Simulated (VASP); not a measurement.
Here is a VASP 6.6.1 calculation.

The input POSCAR:

```
SiC
1.0
    3.0455690309      0.0000000000      0.0000000000
   -1.5227845155      2.6375401498      0.0000000000
    0.0000000000      0.0000000000     22.6000000000
Si C
1 1
Direct
    0.3333333333      0.6666666667      0.3375126697
    0.6666666667      0.3333333333      0.3373327609
```

The input INCAR.step1:

```
SYSTEM = SiC
PREC = Accurate
ENCUT = 580
ISMEAR = 0
SIGMA = 0.04
LREAL = .FALSE.
LASPH = .TRUE.
NELM = 120
LDIPOL = .TRUE.
IDIPOL = 3
DIPOL = 0.5 0.5 0.337
NBANDS = 11
GGA = PE
ALGO = Normal
EDIFF = 1E-5
LWAVE = .TRUE.
LCHARG = .FALSE.
GGA_COMPAT = .FALSE.
NELMDL = -8
```

Contents of INCAR.step2:

```
SYSTEM = SiC
PREC = Accurate
ENCUT = 580
EDIFF = 1E-6
ISMEAR = 0
SIGMA = 0.04
LREAL = .FALSE.
LASPH = .TRUE.
NELM = 120
ALGO = Normal
ISIF = 2
LWAVE = .FALSE.
LCHARG = .FALSE.
LDIPOL = .TRUE.
IDIPOL = 3
DIPOL = 0.5 0.5 0.337
METAGGA = R2SCAN
LMIXTAU = .TRUE.
LUSE_VDW = .TRUE.
IVDW_NL = 2
BPARAM = 11.95
CPARAM = 0.0093
NBANDS = 11
ISTART = 1
GGA_COMPAT = .FALSE.
```

The input KPOINTS:

```
Automatic mesh
0
G
  12 12 1
  0 0 0
```

Potentials or basis: VASP PAW PBE potentials, release 64 (Si, C).

The run is started by

```console
$ cat potpaw_PBE.64/Si/POTCAR potpaw_PBE.64/C/POTCAR > POTCAR
$ cp INCAR.step1 INCAR
$ mpirun -np 1 vasp_std > vasp.out
$ cp INCAR.step2 INCAR
$ mpirun -np 1 vasp_std > vasp.out
```

What does it give for the band gap on the k mesh?

2.92 eV (least direct gap 3.02 eV).

Predict the largest force.

0.025 eV/Å.

Forces on the atoms (eV/Å):
```
Si   0.000  0.000 -0.025
C    0.000  0.000  0.025
```

Caveat: the PAW data sets were made with another functional, which shifts forces and pressure a little.

Run time: the VASP run behind this (2 atoms in its input) needed 3.5 min of wall time on one MPI rank of AMD EPYC 9R45 (Zen 5). The host was shared, so the time is rough.
